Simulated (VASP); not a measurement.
Wanted: the native input for a VASP 6.6.1 run.

```
Task                   : single point
Functional             : PBEsol
Potentials or basis    : VASP PAW PBE potentials, release 64 (Cd, H, O)
Cutoff                 : 520 eV
k mesh                 : 9 × 9 × 6
Occupations            : gaussian, width 0.05 eV
Spin                   : no spin polarisation
Dipole correction      : no
Further INCAR settings : ALGO = Normal; EDIFF = 1e-07; NBANDS = 21
```

The structure of CdH2O2 lies in POSCAR:

```
CdH2O2
1.0
    3.8398216553      0.0000000000      0.0000000000
   -1.9199108277      3.3253830995      0.0000000000
    0.0000000000      0.0000000000      4.4858069300
Cd H O
1 2 2
Direct
    0.3333333333      0.6666666667      0.9873000000
    0.0000000000      0.0000000000      0.0080770000
    0.6666666667      0.3333333333      0.4318850000
    0.0000000000      0.0000000000      0.7861940000
    0.6666666667      0.3333333333      0.2118940000
```

This cell differs from its parent crystal: strain +0.0100 x Voigt [0, 0, 1, 0, 0, 0].

These files were run (other wordings do the same):

INCAR

```
SYSTEM = CdH2O2
PREC     = Accurate       ! precision mode
ENCUT    = 520            ! plane-wave cutoff, eV
EDIFF    = 1E-7           ! SCF threshold, eV
ISMEAR   = 0              ! smearing method
SIGMA    = 0.05           ! smearing width, eV
LREAL    = .FALSE.        ! projectors in reciprocal space
LASPH    = .TRUE.         ! aspherical terms in the spheres
NELM     = 100            ! most SCF steps
ALGO     = Normal         ! electronic algorithm
ISIF     = 2              ! what is computed and relaxed
LWAVE    = .FALSE.        ! write WAVECAR
LCHARG   = .TRUE.         ! write CHGCAR
GGA      = PS             ! functional
LELF     = .TRUE.         ! ELF
LVHAR    = .TRUE.       
NBANDS   = 21             ! bands
```

KPOINTS

```
regular mesh
0
G
  9 9 6
  0 0 0
```

Potentials or basis: VASP PAW PBE potentials, release 64 (Cd, H, O).

The run is started by

```console
$ cat potpaw_PBE.64/Cd/POTCAR potpaw_PBE.64/H/POTCAR potpaw_PBE.64/O/POTCAR > POTCAR
$ mpirun -np 1 vasp_std > vasp.out
```

Results of the run:

* Pressure: -4.8 GPa
* Largest force: 0.561 eV/Å
* Band gap on the k mesh: 1.12 eV (least direct gap 1.63 eV)

Caveat: the cell differs from its parent crystal (strain +0.0100 x Voigt [0, 0, 1, 0, 0, 0]); the cell stands under tension; the PAW data sets were made with another functional, which shifts forces and pressure a little.

Run time: 91 s on 1 thread of Intel Xeon 8481C (shared host), peak memory 0.23 GiB.
